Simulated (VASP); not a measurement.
Input of a VASP 6.6.1 run:

The input POSCAR:

```
TiB2
1.0
    3.0292000000      0.0000000000      0.0000000000
   -1.5146000000      2.6233641531      0.0000000000
    0.0000000000      0.0000000000      3.2284000000
Ti B
1 2
Direct
    0.0000000000      0.0000000000      0.0000000000
    0.3333333333      0.6666666667      0.5000000000
    0.6666666667      0.3333333333      0.5000000000
```

Contents of INCAR.step1:

```
SYSTEM = TiB2
  PREC = Accurate
  ENCUT = 550
  ISMEAR = 0
  SIGMA = 0.1
  LREAL = .FALSE.
  LASPH = .TRUE.
  NELM = 120
  NBANDS = 16
  GGA = PE
  ALGO = Normal
  EDIFF = 1E-5
  LWAVE = .TRUE.
  LCHARG = .FALSE.
  GGA_COMPAT = .FALSE.
```

The input INCAR.step2:

```
SYSTEM = TiB2
  PREC = Accurate
  ENCUT = 550
  EDIFF = 1E-6
  ISMEAR = 0
  SIGMA = 0.1
  LREAL = .FALSE.
  LASPH = .TRUE.
  NELM = 120
  ALGO = Normal
  ISIF = 2
  LWAVE = .FALSE.
  LCHARG = .FALSE.
  METAGGA = R2SCAN
  LMIXTAU = .TRUE.
  LUSE_VDW = .TRUE.
  IVDW_NL = 2
  BPARAM = 11.95
  CPARAM = 0.0093
  NBANDS = 16
  ISTART = 1
  GGA_COMPAT = .FALSE.
```

File KPOINTS:

```
regular mesh
0
G
  6 6 6
  0 0 0
```

Potentials or basis: VASP PAW PBE potentials, release 64 (Ti_sv, B).

Command:

```sh
$ cat potpaw_PBE.64/Ti_sv/POTCAR potpaw_PBE.64/B/POTCAR > POTCAR
$ cp INCAR.step1 INCAR
$ mpirun -np 1 vasp_std > vasp.out
$ cp INCAR.step2 INCAR
$ mpirun -np 1 vasp_std > vasp.out
```

Problem. Estimate the band gap on the k mesh.

Solution. Zero (bands 9 and 10 overlap by 0.39 eV).

Problem. Estimate the pressure.

Solution. -0.9 GPa.

Stress tensor (GPa, compression positive):
```
-0.30  0.00  0.00
 0.00 -0.30  0.00
 0.00  0.00 -2.16
```

Caveat: the k points lie up to 0.40 Å⁻¹ apart; the PAW data sets were made with another functional, which shifts forces and pressure a little.

Time and hardware: the VASP run behind this (3 atoms in its input) took 2.5 min (wall time) on one MPI rank of Intel Xeon 8481C. The host was shared, so the time is rough.
